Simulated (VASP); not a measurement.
# Ti2B3 (P4/mmm) in VASP: a series of runs

Runs on Ti2B3. Level: PBE. Tasks: single point, relaxation of cell and atoms.

Program: VASP 6.6.1. These are calculated values, not measurements. Logs are shortened: lines on timing, memory, paths and dates and some standing lists are left out, and cuts for length are marked.

### Step 1. The cell of the first run

It takes space group P4/mmm (No. 123, tetragonal). Conventional cell: a = 3.315 Å, b = 3.315 Å, c = 4.542 Å, α = 90.00°, β = 90.00°, γ = 90.00°. Within 2.4 Å of Ti (site symmetry mmm) lie 4 B at 1.83 Å and 4 Ti at 2.34 Å. B (site symmetry 4/mmm) has 2 B at 1.49 Å within 2.0 Å. Within 2.0 Å of B (site symmetry 4mm) lie 2 B at 1.49 to 1.57 Å and 4 Ti at 1.83 Å.

The cell was generated, and may not be a known phase.

### Step 2. Single point, PBE

File INCAR:

```
PREC = Accurate
ENCUT = 520
EDIFF = 1E-7
ISMEAR = 0
SIGMA = 0.1
LREAL = False
LASPH = True
NELM = 80
ALGO = Normal
ISIF = 2
LWAVE = False
LCHARG = False
GGA = PE
NBANDS = 24
```

File KPOINTS:

```
regular mesh
0
Gamma
  6 6 4
```

File POSCAR:

```
Ti2B3
1.0
    3.3145167400      0.0000000000      0.0000000000
    0.0000000000      3.3145167400      0.0000000000
    0.0000000000      0.0000000000      4.5422569700
Ti B
2 3
Direct
    0.0000000000      0.5000000000      0.5000000000
    0.5000000000      0.0000000000      0.5000000000
    0.5000000000      0.5000000000      0.0000000000
    0.5000000000      0.5000000000      0.3273337900
    0.5000000000      0.5000000000      0.6726662100
```

Potentials or basis: VASP PAW PBE potentials, release 64 (Ti_sv, B).

Command:

```sh
cat potpaw_PBE.64/Ti_sv/POTCAR potpaw_PBE.64/B/POTCAR > POTCAR
mpirun -np 1 vasp_std > vasp.out
```

OUTCAR:

```text
PREC = Accurate
   ENCUT = 520
   EDIFF = 1E-7
   ISMEAR = 0
   LREAL = False
   LASPH = True
   NELM = 80
   ISIF = 2
   GGA = PE

 ion  position               nearest neighbor table
   1  0.000  0.500  0.500-   4 1.83   5 1.83   4 1.83   5 1.83   2 2.34   2 2.34   2 2.34   2 2.34

   2  0.500  0.000  0.500-   4 1.83   5 1.83   4 1.83   5 1.83   1 2.34   1 2.34   1 2.34   1 2.34

   3  0.500  0.500  0.000-   4 1.49   5 1.49
   4  0.500  0.500  0.327-   3 1.49   5 1.57   1 1.83   2 1.83   2 1.83   1 1.83
   5  0.500  0.500  0.673-   3 1.49   4 1.57   1 1.83   2 1.83   2 1.83   1 1.83

  LATTYP: Found a simple tetragonal cell.
 ALAT       =     3.3145167400
 C/A-ratio  =     1.3704130425

  Lattice vectors:

 A1 = (   3.3145167400,   0.0000000000,   0.0000000000)
 A2 = (   0.0000000000,   3.3145167400,   0.0000000000)
 A3 = (   0.0000000000,   0.0000000000,   4.5422569700)

Analysis of symmetry for initial positions (statically):
=====================================================================
 Subroutine PRICEL returns:
 Original cell was already a primitive cell.

 Routine SETGRP: Setting up the symmetry group for a
 simple tetragonal supercell.

 Subroutine GETGRP returns: Found 16 space group operations
 (whereof 16 operations were pure point group operations)
 out of a pool of 16 trial point group operations.

The static configuration has the point symmetry D_4h.

Analysis of symmetry for dynamics (positions and initial velocities):
=====================================================================
 Subroutine PRICEL returns:
 Original cell was already a primitive cell.

 Routine SETGRP: Setting up the symmetry group for a
 simple tetragonal supercell.

 Subroutine GETGRP returns: Found 16 space group operations
 (whereof 16 operations were pure point group operations)
 out of a pool of 16 trial point group operations.

The dynamic configuration has the point symmetry D_4h.

 Subroutine INISYM returns: Found 16 space group operations
 (whereof 16 operations are pure point group operations),
 and found     1 'primitive' translations

----------------------------------------------------------------------------------------

                                     Primitive cell

  volume of cell :      49.9013

  direct lattice vectors                    reciprocal lattice vectors
     3.314516740  0.000000000  0.000000000     0.301703107  0.000000000  0.000000000
     0.000000000  3.314516740  0.000000000     0.000000000  0.301703107  0.000000000
     0.000000000  0.000000000  4.542256970     0.000000000  0.000000000  0.220154872

  length of vectors
     3.314516740  3.314516740  4.542256970     0.301703107  0.301703107  0.220154872

  position of ions in fractional coordinates (direct lattice)
     0.000000000  0.500000000  0.500000000
     0.500000000  0.000000000  0.500000000
     0.500000000  0.500000000  0.000000000
     0.500000000  0.500000000  0.327333790
     0.500000000  0.500000000  0.672666210

  ion indices of the primitive-cell ions
   primitive index   ion index
                 1           1
                 2           2
                 3           3
                 4           4
                 5           5

----------------------------------------------------------------------------------------

 KPOINTS: regular mesh

Automatic generation of k-mesh.
 Grid dimensions read from file:
 generate k-points for:    6    6    4

 Generating k-lattice:

  Cartesian coordinates                     Fractional coordinates (reciprocal lattice)
     0.050283851  0.000000000  0.000000000     0.166666667  0.000000000  0.000000000
     0.000000000  0.050283851  0.000000000     0.000000000  0.166666667  0.000000000
     0.000000000  0.000000000  0.055038718     0.000000000  0.000000000  0.250000000

  Length of vectors
     0.050283851  0.050283851  0.055038718

  Shift w.r.t. Gamma in fractional coordinates (k-lattice)
     0.000000000  0.000000000  0.000000000

 Subroutine IBZKPT returns following result:
 ===========================================

 Found     30 irreducible k-points:

 Following reciprocal coordinates:
            Coordinates               Weight
  0.000000  0.000000  0.000000      1.000000
  0.166667  0.000000  0.000000      4.000000
  0.333333  0.000000  0.000000      4.000000
  0.500000  0.000000  0.000000      2.000000
  0.166667  0.166667  0.000000      4.000000
  0.333333  0.166667  0.000000      8.000000
[... 16 lines left out ...]
  0.333333  0.000000  0.500000      4.000000
  0.500000  0.000000  0.500000      2.000000
 [... further k-points ...]
   k-points           NKPTS =     30   k-points in BZ     NKDIM =     30   number of bands    NBANDS=     24
   number of dos      NEDOS =    301   number of ions     NIONS =      5
   total plane-waves  NPLWV =  28224
   dimension x,y,z NGX =    28 NGY =   28 NGZ =   36
   dimension x,y,z NGXF=    56 NGYF=   56 NGZF=   72
   ions per type =               2   3
   NGX,Y,Z   is equivalent  to a cutoff of  14.04, 14.04, 13.18 a.u.
   NGXF,Y,Z  is equivalent  to a cutoff of  28.09, 28.09, 26.35 a.u.
 SYSTEM =  unknown system
   PREC   = accura    normal or accurate (medium, high low for compatibility)
   ISTART =      0    job   : 0-new  1-cont  2-samecut
   ICHARG =      2    charge: 1-file 2-atom 10-const
   ISPIN  =      1    spin polarized calculation?
   LNONCOLLINEAR =      F non collinear calculations
   LSORBIT =      F    spin-orbit coupling
   LASPH  =      T    aspherical Exc in radial PAW
   ENCUT  =  520.0 eV  38.22 Ry    6.18 a.u.   6.16  6.16  8.45*2*pi/ulx,y,z
   NELM   =     80;   NELMIN=  2; NELMDL= -5     # of ELM steps
   EDIFF  = 0.1E-06   stopping-criterion for ELM
   LREAL  =      F    real-space projection
   EDIFFG = 0.1E-05   stopping-criterion for IOM
   NSW    =      0    number of steps for IOM
   IBRION =     -1    ionic relax: 0-MD 1-quasi-New 2-CG
   NFREE  =      0    steps in history (QN), initial steepest desc. (CG)
   ISIF   =      2    stress and relaxation
   ISYM   =      2    0-nonsym 1-usesym 2-fastsym
   POTIM  = 0.5000    time-step for ionic-motion
   TEBEG  =    0.0;   TEEND  =   0.0 temperature during run
   PSTRESS=    0.0 pullay stress
   NELECT =      33.0000    total number of electrons
   NUPDOWN=      -1.0000    fix difference up-down
   EMIN   =  10.00;   EMAX   =-10.00  energy-range for DOS
   EFERMI =   0.00;   METHOD = LEGACY
   ISMEAR =     0;   SIGMA  =   0.10  broadening in eV -4-tet -1-fermi 0-gaus
   EFERMI_NEDOS =   21; number of points for ismear=-14 and -15
   IALGO  =     38    algorithm
   IMIX   =      4    mixing-type and parameters
     AMIX     =   0.40;   BMIX     =  1.00
     AMIX_MAG =   1.60;   BMIX_MAG =  1.00
  volume/ion in A,a.u.               =       9.98        67.35
  Fermi-wavevector in a.u.,A,eV,Ry     =   1.426293  2.695303 27.678493  2.034312
  Thomas-Fermi vector in A             =   2.546586
   LORBIT       =      0    0 simple, 1 ext, 2 COOP (PROOUT), +10 PAW based schemes
   GGA     = PE    functional components
   LHFCALC =     F    Hartree Fock is set to
   AEXX    =    0.0000 exact exchange contribution
   IVDW    =     0    specifies the selected vdW correction
   LEPSILON=     F    determine dielectric tensor
   LRPA    =     F    only Hartree local field effects (RPA)
 non-spin polarized calculation
 Gauss-broadening in eV      SIGMA  =   0.10
  energy-cutoff  :      520.00
  volume of cell :       49.90
 maximum number of plane-waves:      1360
 NGX is ok and might be reduce to    28

 number of electron      32.9999998 magnetization

 Free energy of the ion-electron system (eV)
  ---------------------------------------------------
  ext. energy  EPLUGINS =         0.00000000
  ---------------------------------------------------
  free energy    TOTEN  =       -23.49257343 eV

  energy without entropy =      -23.48008849  energy(sigma->0) =      -23.48633096

 E-fermi :   7.9220     XC(G=0): -11.5385

 val. band max:        7.8916336707   @ k =   0.5000   0.1667   0.2500
 cond. band min:       7.9268170713   @ k =   0.1667   0.0000   0.5000
 fundamental gap:      0.0351834006
 Fermi energy:         7.9220141358

 k-point     1 :       0.0000    0.0000    0.0000
  band No.  band energies     occupation
      1     -48.3540      2.00000
      2     -47.4535      2.00000
      3     -25.6128      2.00000
      4     -25.6128      2.00000
      5     -24.6605      2.00000
      6     -23.9464      2.00000
[... 16 lines left out ...]
     23      14.3217      0.00000
     24      14.5424      0.00000

 k-point     2 :       0.1667    0.0000    0.0000
  band No.  band energies     occupation
      1     -48.2952      2.00000
      2     -47.5154      2.00000
      3     -25.5316      2.00000
      4     -25.5005      2.00000
      5     -24.6146      2.00000
      6     -23.9963      2.00000
[... 16 lines left out ...]
     23      13.4310      0.00000
     24      14.4918      0.00000

 k-point     3 :       0.3333    0.0000    0.0000
  band No.  band energies     occupation
      1     -48.1335      2.00000
      2     -47.6832      2.00000
      3     -25.3112      2.00000
      4     -25.2095      2.00000
      5     -24.4881      2.00000
      6     -24.1310      2.00000
[... 16 lines left out ...]
     23      12.6373      0.00000
     24      13.9480      0.00000

 k-point     4 :       0.5000    0.0000    0.0000
  band No.  band energies     occupation
      1     -47.9112      2.00000
      2     -47.9087      2.00000
      3     -25.1352      2.00000
      4     -24.9836      2.00000
      5     -24.3218      2.00000
      6     -24.3014      2.00000
[... 16 lines left out ...]
     23      12.4456      0.00000
     24      13.3658      0.00000

 k-point     5 :       0.1667    0.1667    0.0000
  band No.  band energies     occupation
      1     -48.2432      2.00000
      2     -47.5676      2.00000
      3     -25.7994      2.00000
      4     -25.0671      2.00000
      5     -24.5745      2.00000
      6     -24.0390      2.00000
[... 16 lines left out ...]
     23      13.3958      0.00000
     24      13.5658      0.00000

 k-point     6 :       0.3333    0.1667    0.0000
  band No.  band energies     occupation
      1     -48.1008      2.00000
      2     -47.7105      2.00000
      3     -25.8817      2.00000
      4     -24.5562      2.00000
      5     -24.5473      2.00000
      6     -24.4639      2.00000
[... 16 lines left out ...]
     23      12.6801      0.00000
     24      13.5706      0.00000
[... 379 lines left out ...]
 k-point    21 :       0.0000    0.0000    0.5000
  band No.  band energies     occupation
      1     -48.3539      2.00000
      2     -47.4535      2.00000
      3     -25.6121      2.00000
      4     -25.6121      2.00000
      5     -24.6667      2.00000
      6     -23.9480      2.00000
[... 16 lines left out ...]
     23      11.9141      0.00000
     24      12.8732      0.00000

 k-point    22 :       0.1667    0.0000    0.5000
  band No.  band energies     occupation
      1     -48.2951      2.00000
      2     -47.5153      2.00000
      3     -25.5310      2.00000
      4     -25.4999      2.00000
      5     -24.6205      2.00000
      6     -23.9982      2.00000
[... 16 lines left out ...]
     23      11.9716      0.00000
     24      13.3261      0.00000

 k-point    23 :       0.3333    0.0000    0.5000
  band No.  band energies     occupation
      1     -48.1334      2.00000
      2     -47.6832      2.00000
      3     -25.3107      2.00000
      4     -25.2090      2.00000
      5     -24.4931      2.00000
      6     -24.1336      2.00000
[... 16 lines left out ...]
     23      12.1334      0.00000
     24      13.1195      0.00000

 k-point    24 :       0.5000    0.0000    0.5000
  band No.  band energies     occupation
      1     -47.9111      2.00000
      2     -47.9086      2.00000
      3     -25.1347      2.00000
      4     -24.9831      2.00000
      5     -24.3257      2.00000
      6     -24.3051      2.00000
[... 16 lines left out ...]
     23      12.2238      0.00000
     24      12.7358      0.00000

 [... further k-points ...]

------------------------ aborting loop because EDIFF is reached ----------------------------------------

  FORCE on cell =-STRESS in cart. coord.  units (eV):
  Direction    XX          YY          ZZ          XY          YZ          ZX
  --------------------------------------------------------------------------------------
  -------------------------------------------------------------------------------------
  Total       45.9937875     45.9937875     16.9353145      0.0000000      0.0000000      0.0000000
  in kB     1476.7181866   1476.7181866    543.7405421      0.0000000      0.0000000      0.0000000
  external PRESSURE =    1165.7256384 kB  Pullay stress =       0.0000000 kB

 VOLUME and BASIS-vectors are now :
 -----------------------------------------------------------------------------
  energy-cutoff  :      520.00
  volume of cell :       49.90
      direct lattice vectors                 reciprocal lattice vectors
     3.314516740  0.000000000  0.000000000     0.301703107  0.000000000  0.000000000
     0.000000000  3.314516740  0.000000000     0.000000000  0.301703107  0.000000000
     0.000000000  0.000000000  4.542256970     0.000000000  0.000000000  0.220154872

 POSITION                                       TOTAL-FORCE (eV/Angst)
 -----------------------------------------------------------------------------------
      0.00000      1.65726      2.27113        -0.000000      0.000000      0.000000
      1.65726      0.00000      2.27113        -0.000000      0.000000      0.000000
      1.65726      1.65726      0.00000        -0.000000      0.000000      0.000000
      1.65726      1.65726      1.48683         0.000000      0.000000     -6.368115
      1.65726      1.65726      3.05542        -0.000000     -0.000000      6.368115
 -----------------------------------------------------------------------------------
    total drift:                                0.000000      0.000000      0.000000

  FREE ENERGIE OF THE ION-ELECTRON SYSTEM (eV)
  ---------------------------------------------------
  free  energy   TOTEN  =       -23.4925734319 eV

  energy  without entropy=      -23.4800884908  energy(sigma->0) =      -23.48633096
```

Run time: 27 s. Hardware: 1 thread of Intel Xeon 6975P-C (Granite Rapids), shared host; peak memory 0.18 GiB.

Results:

```
Free energy            : -23.4926 eV
Pressure               : 116.6 GPa
Largest force          : 6.368 eV/Å
Band gap on the k mesh : zero (an odd number of electrons rules out a gap without spin polarisation)
```

Forces on the atoms (eV/Å):
```
Ti   0.000  0.000  0.000
Ti   0.000  0.000  0.000
B    0.000  0.000  0.000
B    0.000  0.000 -6.368
B    0.000  0.000  6.368
```

Stress tensor (GPa, compression positive):
```
147.67   0.00   0.00
  0.00 147.67   0.00
  0.00   0.00  54.37
```

Caveat: the stress differs along the axes, from 54 to 148 GPa; an odd number of electrons without spin polarisation forces a metal; a magnetic or distorted state may lie lower.

### Step 3. Single point, PBE

This run uses another cell than the first one, of 16.50 Å³/atom.

File INCAR:

```
SYSTEM = Ti2B3
PREC = Accurate ; ENCUT = 520
EDIFF = 1E-6 ; ISMEAR = 0
SIGMA = 0.1 ; LREAL = .FALSE.
LASPH = .TRUE. ; NELM = 100
ALGO = Normal ; ISIF = 2
LWAVE = .FALSE. ; LCHARG = .FALSE.
GGA = PE ; NBANDS = 24
```

File KPOINTS:

```
Automatic mesh
0
G
  6 6 4
  0 0 0
```

File POSCAR:

```
Ti2B3
1.0
    4.2160316005      0.0000000000      0.0000000000
    0.0000000000      4.2160316005      0.0000000000
    0.0000000000      0.0000000000      4.6424444665
Ti B
2 3
Direct
    0.0000000000      0.5000000000      0.5000000000
    0.5000000000      0.0000000000      0.5000000000
    0.5000000000      0.5000000000      0.0000000000
    0.5000000000      0.5000000000      0.3319149383
    0.5000000000      0.5000000000      0.6680850617
```

Potentials or basis: VASP PAW PBE potentials, release 64 (Ti_sv, B).

Command:

```sh
cat potpaw_PBE.64/Ti_sv/POTCAR potpaw_PBE.64/B/POTCAR > POTCAR
mpirun -np 1 vasp_std > vasp.out
```

OUTCAR:

```text
SYSTEM = Ti2B3
   PREC = Accurate
   ENCUT = 520
   EDIFF = 1E-6
   ISMEAR = 0
   LREAL = .FALSE.
   LASPH = .TRUE.
   NELM = 100
   ISIF = 2
   GGA = PE

 ion  position               nearest neighbor table
   1  0.000  0.500  0.500-   4 2.25   5 2.25   4 2.25   5 2.25
   2  0.500  0.000  0.500-   4 2.25   5 2.25   4 2.25   5 2.25
   3  0.500  0.500  0.000-   4 1.54   5 1.54
   4  0.500  0.500  0.332-   3 1.54   5 1.56   1 2.25   2 2.25   2 2.25   1 2.25
[... 854 lines left out ...]
  --------------------------------------------------------------------------------------
  -------------------------------------------------------------------------------------
  Total        0.0122299      0.0122299     -0.0244204      0.0000000      0.0000000      0.0000000
  in kB        0.2374530      0.2374530     -0.4741425      0.0000000      0.0000000      0.0000000
  external PRESSURE =       0.0002545 kB  Pullay stress =       0.0000000 kB

 VOLUME and BASIS-vectors are now :
 -----------------------------------------------------------------------------
  energy-cutoff  :      520.00
  volume of cell :       82.52
      direct lattice vectors                 reciprocal lattice vectors
     4.216031601  0.000000000  0.000000000     0.237189873  0.000000000  0.000000000
     0.000000000  4.216031601  0.000000000     0.000000000  0.237189873  0.000000000
     0.000000000  0.000000000  4.642444466     0.000000000  0.000000000  0.215403761

 POSITION                                       TOTAL-FORCE (eV/Angst)
 -----------------------------------------------------------------------------------
      0.00000      2.10802      2.32122         0.000000     -0.000000      0.000000
      2.10802      0.00000      2.32122         0.000000     -0.000000      0.000000
      2.10802      2.10802      0.00000         0.000000     -0.000000      0.000000
      2.10802      2.10802      1.54090         0.000000     -0.000000     -0.022577
      2.10802      2.10802      3.10155        -0.000000      0.000000      0.022577
 -----------------------------------------------------------------------------------
    total drift:                                0.000000      0.000000     -0.000000

  FREE ENERGIE OF THE ION-ELECTRON SYSTEM (eV)
  ---------------------------------------------------
  free  energy   TOTEN  =       -33.7775856785 eV

  energy  without entropy=      -33.7654539162  energy(sigma->0) =      -33.77151980
```

stdout:

```text
POSCAR found type information on POSCAR TiB
 POSCAR found :  2 types and       5 ions
 scaLAPACK will be used
 LDA part: xc-table for (Slater+PW92), standard interpolation
 POSCAR, INCAR and KPOINTS ok, starting setup
 FFT: planning ... GRIDC
 FFT: planning ... GRID_SOFT
 FFT: planning ... GRID
 WAVECAR not read
 entering main loop
```

Run time: 25 s. Hardware: 1 thread of Intel Xeon 6975P-C (Granite Rapids), shared host; peak memory 0.2 GiB.

Results:

| Quantity | Value |
| --- | --- |
| Free energy | -33.7776 eV |
| Pressure | 0.0 GPa |
| Largest force | 0.023 eV/Å |
| Band gap on the k mesh | zero (an odd number of electrons rules out a gap without spin polarisation) |

Forces in eV/Å, atoms in the order of the input:
```
Ti   0.000  0.000  0.000
Ti   0.000  0.000  0.000
B    0.000  0.000  0.000
B    0.000  0.000 -0.023
B    0.000  0.000  0.023
```

Caveat: an odd number of electrons without spin polarisation forces a metal; a magnetic or distorted state may lie lower.

(Continued in part 2 of 2.)

The gap in the log of VASP goes by the Fermi energy; the results here count the filled bands.